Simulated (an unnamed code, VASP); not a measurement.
This is a calculation of PbO for VASP 6.6.1.

The input INCAR:

```
SYSTEM = PbO
ALGO = Normal ; EDIFF = 1E-6
ENCUT = 600 ; GGA = PE
GGA_COMPAT = .FALSE. ; ISIF = 2
ISMEAR = -1 ; LASPH = .TRUE.
LCHARG = .TRUE. ; LORBIT = 11
LORBMOM = .TRUE. ; LREAL = .FALSE.
LSORBIT = .TRUE. ; LVHAR = .TRUE.
LWAVE = .FALSE. ; MAGMOM = 0 0 0 0 0 0 0 0 0 0 0 0
NBANDS = 54 ; NELM = 200
PREC = Accurate ; SIGMA = 0.05
```

Contents of KPOINTS:

```
k-points
0
G
  7 7 6
  0 0 0
```

Contents of POSCAR:

```
PbO
1.0
    3.9900000000      0.0000000000      0.0000000000
    0.0000000000      3.9900000000      0.0000000000
    0.0000000000      0.0000000000      5.0100000000
Pb O
2 2
Direct
    0.5000000000      0.0000000000      0.7600000000
    0.0000000000      0.5000000000      0.2400000000
    0.5000000000      0.5000000000      0.0000000000
    0.0000000000      0.0000000000      0.0000000000
```

Potentials or basis: VASP PAW PBE potentials, release 64 (Pb_d, O).

Run with:

```sh
$ cat potpaw_PBE.64/Pb_d/POTCAR potpaw_PBE.64/O/POTCAR > POTCAR
$ mpirun -np 1 vasp_ncl > vasp.out
```

Question: Translate it to the unnamed code. Potentials there: unnamed-code PAW.

Answer: As run (the cutoff follows the program's own potentials):

input.yaml

```yaml
crystal:
  lattice:
    - [3.99, 0.0, 0.0]
    - [0.0, 3.99, 0.0]
    - [0.0, 0.0, 5.01]
  atoms:
    - { symbol: Pb, position: [0.5, 0.0, 0.76] }
    - { symbol: Pb, position: [0.0, 0.5, 0.24] }
    - { symbol: O, position: [0.5, 0.5, 0.0] }
    - { symbol: O, position: [0.0, 0.0, 0.0] }
hamiltonian:
  xc: pbe
  pseudopotentials: { kind: paw_fr }
magnetization:
  noncollinear: true
  spin_orbit: true
kpoints:
  mp_grid: { grid: [7, 7, 6] }
scf:
  occupations: { method: fermi_dirac, width: 0.05 }
output:
  forces: true
  stress: true
  eigenvalues: true
```

Potentials or basis: unnamed-code PAW.

Run with:

```sh
$ dft run input.yaml --threads 2 --pin off --max-ram 5120MiB --backend cpu --events-out ev --progress --plain --runs-dir out
```

Both were run:

|  | VASP | unnamed code | unnamed code less VASP |
| --- | --- | --- | --- |
| pressure (GPa) | 2.9 | 2.8 | -0.10 |
| traceless stress, the component that is largest in VASP (GPa) | -0.59 | -0.47 | +0.122 |
| rms of the force components (eV/Å) | 0.022 | 0.011 | -0.0115 |

Atom by atom the forces differ by 0.011 eV/Å (rms over components).

Noted on the unnamed code's run: odd divisions of the mesh miss points on the zone boundary, where band edges often lie, so the gap on the mesh can be too wide.

Cost of the runs:

- unnamed code: 26 s of wall time on 2 threads of an Arm Neoverse N1, started by `dft run input.yaml --threads 2 --pin off --max-ram 5120MiB --backend cpu --events-out ev --progress --plain --runs-dir out`.

Each time is that of a single run on a shared host, so it is rough. A time includes anything else that the run computed. The unnamed code was a development build. These times show the scale of the cost.
